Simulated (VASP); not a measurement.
Wanted: the native input for a VASP 6.6.1 run.

```yaml
Task: single point
Functional: PBEsol
Potentials_or_basis: VASP PAW PBE potentials, release 64 (Cs_sv, I)
Cutoff: 500 eV
k_mesh: 6 × 6 × 6
Occupations: gaussian, width 0.02 eV
Spin: no spin polarisation
Dipole_correction: no
Further_INCAR_settings: ALGO = Normal; EDIFF = 1e-06; NBANDS = 15
```

The structure of CsI lies in POSCAR:

```
CsI
1.0
    4.4830837230      0.0000000000      0.0000000000
    0.0000000000      4.4145832230      0.0000000000
    0.0000000000      0.0000000000      4.4830837230
Cs I
1 1
Direct
    0.0000000000      0.0000000000      0.0000000000
    0.5000000000      0.5000000000      0.5000000000
```

This cell differs from its parent crystal: strained.

The input as run:

INCAR

```
SYSTEM = CsI
  PREC = Accurate
  ENCUT = 500
  EDIFF = 1E-6
  ISMEAR = 0
  SIGMA = 0.02
  LREAL = .FALSE.
  LASPH = .TRUE.
  NELM = 120
  ALGO = Normal
  ISIF = 2
  LWAVE = .FALSE.
  LCHARG = .FALSE.
  GGA = PS
  NBANDS = 15
  GGA_COMPAT = .FALSE.
```

KPOINTS

```
Automatic mesh
0
G
  6 6 6
  0 0 0
```

Potentials or basis: VASP PAW PBE potentials, release 64 (Cs_sv, I).

Command:

```bash
$ cat potpaw_PBE.64/Cs_sv/POTCAR potpaw_PBE.64/I/POTCAR > POTCAR
$ mpirun -np 1 vasp_std > vasp.out
```

Results of the run:

| Quantity | Value |
| --- | --- |
| Pressure | 0.5 GPa |
| Band gap on the k mesh | 3.86 eV (least direct gap 3.94 eV) |

Caveat: the cell differs from its parent crystal (strained); the PAW data sets were made with another functional, which shifts forces and pressure a little; spin-orbit coupling is left out, which moves the levels of the heavy elements.

It took 45 s on 1 thread of AMD EPYC 9R14 (Zen 4), with other jobs on the host, peak memory 0.18 GiB.
